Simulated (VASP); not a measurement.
# NaCl (Fm-3m) in VASP: further runs

NaCl is run at these levels: r2SCAN+rVV10; tasks: single point.

Everything below comes from runs of VASP 6.6.1. Logs are shortened: lines on timing, memory, paths and dates and some standing lists are left out, and cuts for length are marked.

**1. The cell of the first run**

Symmetry: Fm-3m, No. 225, cubic system. Conventional cell: a = 5.035 Å, b = 5.035 Å, c = 5.035 Å, α = 90.00°, β = 90.00°, γ = 90.00°. Na (site symmetry m-3m) has 6 Cl at 2.52 Å within 3.3 Å. Cl (site symmetry m-3m) has 6 Na at 2.52 Å within 3.3 Å.

**2. Single point, r2SCAN+rVV10**

POSCAR

```
NaCl
1.0
    0.0000000000      2.5177381577      2.5177381577
    2.5177381577      0.0000000000      2.5177381577
    2.5177381577      2.5177381577      0.0000000000
Na Cl
1 1
Direct
    0.0000000000      0.0000000000      0.0000000000
    0.5000000000      0.5000000000      0.5000000000
```

INCAR.step1

```
SYSTEM = NaCl
PREC = Accurate
ENCUT = 550
ISMEAR = 0
SIGMA = 0.02
LREAL = .FALSE.
LASPH = .TRUE.
NELM = 120
NBANDS = 14
GGA = PE
ALGO = Normal
EDIFF = 1E-5
LWAVE = .TRUE.
LCHARG = .FALSE.
GGA_COMPAT = .FALSE.
```

INCAR.step2

```
SYSTEM = NaCl
PREC = Accurate
ENCUT = 550
EDIFF = 1E-6
ISMEAR = 0
SIGMA = 0.02
LREAL = .FALSE.
LASPH = .TRUE.
NELM = 120
ALGO = Normal
ISIF = 2
LWAVE = .FALSE.
LCHARG = .FALSE.
METAGGA = R2SCAN
LMIXTAU = .TRUE.
LUSE_VDW = .TRUE.
IVDW_NL = 2
BPARAM = 11.95
CPARAM = 0.0093
NBANDS = 14
ISTART = 1
GGA_COMPAT = .FALSE.
```

KPOINTS

```
Automatic mesh
0
G
  12 12 12
  0 0 0
```

Potentials or basis: VASP PAW PBE potentials, release 64 (Na_pv, Cl).

Started as:

```sh
$ cat potpaw_PBE.64/Na_pv/POTCAR potpaw_PBE.64/Cl/POTCAR > POTCAR
$ cp INCAR.step1 INCAR
$ mpirun -np 1 vasp_std > vasp.out
$ cp INCAR.step2 INCAR
$ mpirun -np 1 vasp_std > vasp.out
```

OUTCAR:

```text
SYSTEM = NaCl
   PREC = Accurate
   ENCUT = 550
   EDIFF = 1E-6
   ISMEAR = 0
   LREAL = .FALSE.
   LASPH = .TRUE.
   NELM = 120
   ISIF = 2
   METAGGA = R2SCAN
   IVDW_NL = 2
   BPARAM = 11.95
   ISTART = 1

 ion  position               nearest neighbor table
   1  0.000  0.000  0.000-   2 2.52   2 2.52   2 2.52   2 2.52   2 2.52   2 2.52
   2  0.500  0.500  0.500-   1 2.52   1 2.52   1 2.52   1 2.52   1 2.52   1 2.52

  LATTYP: Found a face centered cubic cell.
 ALAT       =     5.0354763154

  Lattice vectors:

 A1 = (   0.0000000000,   2.5177381577,   2.5177381577)
 A2 = (   2.5177381577,   0.0000000000,   2.5177381577)
 A3 = (   2.5177381577,   2.5177381577,   0.0000000000)

Analysis of symmetry for initial positions (statically):
=====================================================================
 Subroutine PRICEL returns:
 Original cell was already a primitive cell.

 Routine SETGRP: Setting up the symmetry group for a
 face centered cubic supercell.

 Subroutine GETGRP returns: Found 48 space group operations
 (whereof 48 operations were pure point group operations)
 out of a pool of 48 trial point group operations.

The static configuration has the point symmetry O_h .

Analysis of symmetry for dynamics (positions and initial velocities):
=====================================================================
 Subroutine PRICEL returns:
 Original cell was already a primitive cell.

 Routine SETGRP: Setting up the symmetry group for a
 face centered cubic supercell.

 Subroutine GETGRP returns: Found 48 space group operations
 (whereof 48 operations were pure point group operations)
 out of a pool of 48 trial point group operations.

The dynamic configuration has the point symmetry O_h .

 Subroutine INISYM returns: Found 48 space group operations
 (whereof 48 operations are pure point group operations),
 and found     1 'primitive' translations

----------------------------------------------------------------------------------------

                                     Primitive cell

  volume of cell :      31.9199

  direct lattice vectors                    reciprocal lattice vectors
     0.000000000  2.517738158  2.517738158    -0.198590945  0.198590945  0.198590945
     2.517738158  0.000000000  2.517738158     0.198590945 -0.198590945  0.198590945
     2.517738158  2.517738158  0.000000000     0.198590945  0.198590945 -0.198590945

  length of vectors
     3.560619449  3.560619449  3.560619449     0.343969607  0.343969607  0.343969607

  position of ions in fractional coordinates (direct lattice)
     0.000000000  0.000000000  0.000000000
     0.500000000  0.500000000  0.500000000

  ion indices of the primitive-cell ions
   primitive index   ion index
                 1           1
                 2           2

----------------------------------------------------------------------------------------

 KPOINTS: Automatic mesh

Automatic generation of k-mesh.
 Grid dimensions read from file:
 generate k-points for:   12   12   12

 Generating k-lattice:

  Cartesian coordinates                     Fractional coordinates (reciprocal lattice)
    -0.016549245  0.016549245  0.016549245     0.083333333  0.000000000  0.000000000
     0.016549245 -0.016549245  0.016549245     0.000000000  0.083333333  0.000000000
     0.016549245  0.016549245 -0.016549245     0.000000000  0.000000000  0.083333333

  Length of vectors
     0.028664134  0.028664134  0.028664134

  Shift w.r.t. Gamma in fractional coordinates (k-lattice)
     0.000000000  0.000000000  0.000000000

 Subroutine IBZKPT returns following result:
 ===========================================

 Found     72 irreducible k-points:

 Following reciprocal coordinates:
            Coordinates               Weight
  0.000000  0.000000  0.000000      1.000000
  0.083333  0.000000  0.000000      8.000000
  0.166667  0.000000  0.000000      8.000000
  0.250000  0.000000  0.000000      8.000000
  0.333333  0.000000  0.000000      8.000000
  0.416667  0.000000  0.000000      8.000000
[... 16 lines left out ...]
  0.500000  0.166667  0.000000     24.000000
 -0.416667  0.166667  0.000000     24.000000
 [... further k-points ...]
   k-points           NKPTS =     72   k-points in BZ     NKDIM =     72   number of bands    NBANDS=     14
   number of dos      NEDOS =    301   number of ions     NIONS =      2
   total plane-waves  NPLWV =  21952
   dimension x,y,z NGX =    28 NGY =   28 NGZ =   28
   dimension x,y,z NGXF=    56 NGYF=   56 NGZF=   56
   ions per type =               1   1
   NGX,Y,Z   is equivalent  to a cutoff of  13.07, 13.07, 13.07 a.u.
   NGXF,Y,Z  is equivalent  to a cutoff of  26.15, 26.15, 26.15 a.u.
 SYSTEM =  NaCl
   PREC   = accura    normal or accurate (medium, high low for compatibility)
   ISTART =      1    job   : 0-new  1-cont  2-samecut
   ICHARG =      0    charge: 1-file 2-atom 10-const
   ISPIN  =      1    spin polarized calculation?
   LNONCOLLINEAR =      F non collinear calculations
   LSORBIT =      F    spin-orbit coupling
   LASPH  =      T    aspherical Exc in radial PAW
   ENCUT  =  550.0 eV  40.42 Ry    6.36 a.u.   6.81  6.81  6.81*2*pi/ulx,y,z
   NELM   =    120;   NELMIN=  2; NELMDL=  0     # of ELM steps
   EDIFF  = 0.1E-05   stopping-criterion for ELM
   LREAL  =      F    real-space projection
   EDIFFG = 0.1E-04   stopping-criterion for IOM
   NSW    =      0    number of steps for IOM
   IBRION =     -1    ionic relax: 0-MD 1-quasi-New 2-CG
   NFREE  =      0    steps in history (QN), initial steepest desc. (CG)
   ISIF   =      2    stress and relaxation
   ISYM   =      2    0-nonsym 1-usesym 2-fastsym
   POTIM  = 0.5000    time-step for ionic-motion
   TEBEG  =    0.0;   TEEND  =   0.0 temperature during run
   PSTRESS=    0.0 pullay stress
   NELECT =      14.0000    total number of electrons
   NUPDOWN=      -1.0000    fix difference up-down
   EMIN   =  10.00;   EMAX   =-10.00  energy-range for DOS
   EFERMI =   0.00;   METHOD = LEGACY
   ISMEAR =     0;   SIGMA  =   0.02  broadening in eV -4-tet -1-fermi 0-gaus
   EFERMI_NEDOS =   21; number of points for ismear=-14 and -15
   IALGO  =     38    algorithm
   IMIX   =      4    mixing-type and parameters
     AMIX     =   0.40;   BMIX     =  1.00
     AMIX_MAG =   1.60;   BMIX_MAG =  1.00
  volume/ion in A,a.u.               =      15.96       107.70
  Fermi-wavevector in a.u.,A,eV,Ry     =   1.243837  2.350512 21.050002  1.547132
  Thomas-Fermi vector in A             =   2.378131
   LORBIT       =      0    0 simple, 1 ext, 2 COOP (PROOUT), +10 PAW based schemes
   METAGGA = R2SCAN    functional components
   LHFCALC =     F    Hartree Fock is set to
   AEXX    =    0.0000 exact exchange contribution
   IVDW_NL    =     2    kernel type
   BPARAM     =11.9500
   IVDW    =     0    specifies the selected vdW correction
   LEPSILON=     F    determine dielectric tensor
   LRPA    =     F    only Hartree local field effects (RPA)
 non-spin polarized calculation
 Gauss-broadening in eV      SIGMA  =   0.02
  energy-cutoff  :      550.00
  volume of cell :       31.92
 maximum number of plane-waves:       950
   NGX = 13   NGY = 13   NGZ = 13

 number of electron      13.9999992 magnetization

 Free energy of the ion-electron system (eV)
  ---------------------------------------------------
  ext. energy  EPLUGINS =         0.00000000
  ---------------------------------------------------
  free energy    TOTEN  =       -12.87001130 eV

  energy without entropy =      -12.87001130  energy(sigma->0) =      -12.87001130

 E-fermi :   1.4991     XC(G=0): -10.3813

 val. band max:        1.3405441298   @ k =   0.0000   0.0000   0.0000
 cond. band min:       9.0221726082   @ k =   0.0000   0.0000   0.0000
 fundamental gap:      7.6816284784
 Fermi energy:         1.4991313004

 k-point     1 :       0.0000    0.0000    0.0000
  band No.  band energies     occupation
      1     -19.7838      2.00000
      2     -19.7838      2.00000
      3     -19.7838      2.00000
      4     -12.9782      2.00000
      5       1.3405      2.00000
      6       1.3405      2.00000
      7       1.3405      2.00000
      8       9.0222      0.00000
      9      13.1580      0.00000
     10      13.1580      0.00000
     11      13.1580      0.00000
     12      15.9437      0.00000
     13      15.9437      0.00000
     14      18.2267      0.00000

 k-point     2 :       0.0833    0.0000    0.0000
  band No.  band energies     occupation
      1     -19.7937      2.00000
      2     -19.7842      2.00000
      3     -19.7842      2.00000
      4     -12.9230      2.00000
      5       1.0568      2.00000
      6       1.2988      2.00000
      7       1.2988      2.00000
      8       9.3222      0.00000
      9      12.8979      0.00000
     10      13.3052      0.00000
     11      13.3052      0.00000
     12      15.8889      0.00000
     13      15.8889      0.00000
     14      18.8806      0.00000

 k-point     3 :       0.1667    0.0000    0.0000
  band No.  band energies     occupation
      1     -19.8204      2.00000
      2     -19.7854      2.00000
      3     -19.7854      2.00000
      4     -12.7690      2.00000
      5       0.3611      2.00000
      6       1.1880      2.00000
      7       1.1880      2.00000
      8       9.9318      0.00000
      9      12.6090      0.00000
     10      13.6524      0.00000
     11      13.6524      0.00000
     12      15.8730      0.00000
     13      15.8730      0.00000
     14      20.2885      0.00000

 k-point     4 :       0.2500    0.0000    0.0000
  band No.  band energies     occupation
      1     -19.8559      2.00000
      2     -19.7869      2.00000
      3     -19.7869      2.00000
      4     -12.5494      2.00000
      5      -0.4682      2.00000
      6       1.0432      2.00000
      7       1.0432      2.00000
      8      10.1758      0.00000
      9      13.0859      0.00000
     10      13.9043      0.00000
     11      13.9043      0.00000
     12      16.2816      0.00000
     13      16.2816      0.00000
     14      20.8342      0.00000

 k-point     5 :       0.3333    0.0000    0.0000
  band No.  band energies     occupation
      1     -19.8903      2.00000
      2     -19.7885      2.00000
      3     -19.7885      2.00000
      4     -12.3173      2.00000
      5      -1.2138      2.00000
      6       0.9052      2.00000
      7       0.9052      2.00000
      8      10.0136      0.00000
      9      13.9034      0.00000
     10      13.9034      0.00000
     11      14.2633      0.00000
[... 276 lines left out ...]
 k-point    22 :       0.4167    0.1667    0.0000
  band No.  band energies     occupation
      1     -19.8868      2.00000
      2     -19.7997      2.00000
      3     -19.7976      2.00000
      4     -12.1889      2.00000
      5      -1.2860      2.00000
      6       0.4486      2.00000
      7       0.6796      2.00000
      8      10.5707      0.00000
      9      13.1171      0.00000
     10      13.4521      0.00000
     11      14.7651      0.00000
     12      17.9720      0.00000
     13      19.0759      0.00000
     14      22.1678      0.00000

 k-point    23 :       0.5000    0.1667    0.0000
  band No.  band energies     occupation
      1     -19.9012      2.00000
      2     -19.8042      2.00000
      3     -19.7963      2.00000
      4     -12.0660      2.00000
      5      -1.5885      2.00000
      6       0.2685      2.00000
      7       0.6474      2.00000
      8      10.5516      0.00000
      9      13.0559      0.00000
     10      14.3797      0.00000
     11      14.6129      0.00000
     12      19.1619      0.00000
     13      19.7992      0.00000
     14      21.9377      0.00000

 k-point    24 :      -0.4167    0.1667    0.0000
  band No.  band energies     occupation
      1     -19.9036      2.00000
      2     -19.8078      2.00000
      3     -19.7936      2.00000
      4     -12.0442      2.00000
      5      -1.6256      2.00000
      6       0.1790      2.00000
      7       0.6813      2.00000
      8      10.6528      0.00000
      9      12.9753      0.00000
     10      14.5340      0.00000
     11      14.8674      0.00000
     12      18.5246      0.00000
     13      19.7351      0.00000
     14      21.8027      0.00000

 [... further k-points ...]

------------------------ aborting loop because EDIFF is reached ----------------------------------------

  FORCE on cell =-STRESS in cart. coord.  units (eV):
  Direction    XX          YY          ZZ          XY          YZ          ZX
  --------------------------------------------------------------------------------------
  -------------------------------------------------------------------------------------
  Total        3.5222183      3.5222183      3.5222183     -0.0000000     -0.0000000     -0.0000000
  in kB      176.7930446    176.7930446    176.7930446     -0.0000000     -0.0000000     -0.0000000
  external PRESSURE =     176.7930446 kB  Pullay stress =       0.0000000 kB

 VOLUME and BASIS-vectors are now :
 -----------------------------------------------------------------------------
  energy-cutoff  :      550.00
  volume of cell :       31.92
      direct lattice vectors                 reciprocal lattice vectors
     0.000000000  2.517738158  2.517738158    -0.198590945  0.198590945  0.198590945
     2.517738158  0.000000000  2.517738158     0.198590945 -0.198590945  0.198590945
     2.517738158  2.517738158  0.000000000     0.198590945  0.198590945 -0.198590945

 POSITION                                       TOTAL-FORCE (eV/Angst)
 -----------------------------------------------------------------------------------
      0.00000      0.00000      0.00000         0.000000      0.000000      0.000000
      2.51774      2.51774      2.51774        -0.000000     -0.000000     -0.000000
 -----------------------------------------------------------------------------------
    total drift:                                0.000000      0.000000      0.000000

  FREE ENERGIE OF THE ION-ELECTRON SYSTEM (eV)
  ---------------------------------------------------
  free  energy   TOTEN  =       -12.8700112954 eV

  energy  without entropy=      -12.8700112954  energy(sigma->0) =      -12.87001130
```

Run time: 2.4 min. Hardware: 1 thread of Intel Xeon 8481C, shared host; peak memory 0.27 GiB.

What came out:

| Property | Result |
| --- | --- |
| Free energy | -12.8700 eV |
| Pressure | 17.7 GPa |
| Band gap on the k mesh | 7.68 eV |

Caveat: the cell stands under pressure; the PAW data sets were made with another functional, which shifts forces and pressure a little.

[end of part 1 of 2]
